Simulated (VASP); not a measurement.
Set up this calculation in VASP 6.6.1, as the native input.

```yaml
Task: single point
Functional: PBE
Potentials_or_basis: VASP PAW PBE potentials, release 64 (Li_sv, Al, O)
Cutoff: 750 eV
k_mesh: 8 × 4 × 2
Occupations: gaussian, width 0.2 eV
Spin: no spin polarisation
Dipole_correction: no
Further_INCAR_settings: ALGO = Normal; EDIFF = 1e-06; NBANDS = 33
```

The structure of LiAl4O lies in POSCAR:

```
LiAl4O
1.0
    2.8089762661      0.0081702328      0.1162609684
    0.0144541131      5.1123677323     -0.0224926202
    0.5469620364     -0.0621469774     13.9195392452
Li Al O
2 8 2
Direct
    1.1420890728      0.0567273458      0.5317087107
    0.6422234886      0.5562344628      0.5316994744
    0.5705695474      0.2343577274      0.6961160868
    1.0707902991      0.7343835573      0.6960494164
    0.5008484706      0.5733522270      0.8660104570
    1.0008265882      0.0733200537      0.8661072801
    0.7806965147     -0.1324802790      0.1972931792
    0.2806232727      0.3675778642      0.1973031245
    0.7054484313      0.2291625642      0.3698216599
    1.2055425674      0.7292348156      0.3698906145
    0.3002148173      0.0390621977      0.1446084214
    0.8001269298      0.5390674631      0.1445995754
```

These files were run (other wordings do the same):

INCAR

```
SYSTEM = LiAl4O
PREC = Accurate
ENCUT = 750
EDIFF = 1E-6
ISMEAR = 0
SIGMA = 0.2
LREAL = .False.
LASPH = .True.
NELM = 120
ALGO = Normal
ISIF = 2
LWAVE = .False.
LCHARG = .False.
GGA = PE
NBANDS = 33
GGA_COMPAT = .False.
```

KPOINTS

```
Automatic mesh
0
Gamma
  8 4 2
  0 0 0
```

Potentials or basis: VASP PAW PBE potentials, release 64 (Li_sv, Al, O).

Run with:

```sh
$ cat potpaw_PBE.64/Li_sv/POTCAR potpaw_PBE.64/Al/POTCAR potpaw_PBE.64/O/POTCAR > POTCAR
$ mpirun -np 1 vasp_std > vasp.out
```

It gave:

```yaml
Pressure: -0.1 GPa
Largest_force: 0.041 eV/Å
Band_gap_on_the_k_mesh: zero (bands 21 and 22 overlap by 2.73 eV)
```

Wall time 7.9 min on 1 thread of Oxide Virtual Turin-like Processor, with other jobs on the host, peak memory 0.59 GiB.
